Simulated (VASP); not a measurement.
GaN: single point with PBE

Crystal: GaN.

```
CELL_PARAMETERS angstrom
3.18000 0.00000 0.00000
-1.59000 2.75396 0.00000
0.00000 0.00000 5.16600
ATOMIC_POSITIONS crystal
Ga 0.33333 0.66667 0.94193
Ga 0.66667 0.33333 0.50000
N 0.33333 0.66667 0.37500
N 0.66667 0.33333 0.87500
```

```
Program                : VASP 6.6.1
Task                   : single point
Functional             : PBE
Potentials or basis    : VASP PAW PBE potentials, release 64 (Ga_d, N)
Cutoff                 : 520 eV
k mesh                 : 12 × 12 × 6
Occupations            : gaussian, width 0.05 eV
Spin                   : no spin polarisation
Dipole correction      : no
Further INCAR settings : ALGO = Normal; EDIFF = 1e-07; NBANDS = 26
```

- Pressure: 11.1 GPa
- Largest force: 3.452 eV/Å
- Band gap on the k mesh: 1.48 eV, direct

Forces on the atoms (eV/Å):
```
Ga   0.000  0.000  3.452
Ga   0.000  0.000 -2.494
N    0.000  0.000 -0.348
N    0.000  0.000 -0.610
```

Stress tensor (GPa, compression positive):
```
14.12  0.00  0.00
 0.00 14.12  0.00
 0.00  0.00  5.18
```

Levels at points of the mesh, in eV from the valence-band top:
| k point | band 15 | band 16 | band 17 | band 18 | band 19 | band 20 | band 21 | band 22 |
| --- | --- | --- | --- | --- | --- | --- | --- | --- |
| (0.00, 0.00, 0.00) | -1.89 | -0.11 | 0.00 | 0.00 | 1.48 | 3.93 | 8.87 | 9.35 |
| (0.50, 0.00, 0.00) | -4.18 | -3.70 | -2.03 | -1.25 | 4.22 | 5.51 | 5.94 | 8.30 |
| (0.00, 0.00, 0.50) | -1.78 | -1.78 | -0.12 | -0.12 | 3.41 | 4.43 | 7.52 | 8.77 |
| (0.50, 0.00, 0.50) | -3.48 | -2.38 | -1.58 | -1.36 | 3.96 | 4.10 | 7.01 | 7.42 |

It took 4 min on 1 thread of AMD EPYC 7R13, on a shared host, peak memory 0.2 GiB.

Caveat: forces of over 1 eV/Å act on the atoms, so gaps and moduli don't describe the material at rest. Expect the measured gap to be larger: semilocal functionals such as PBE lack the derivative discontinuity.
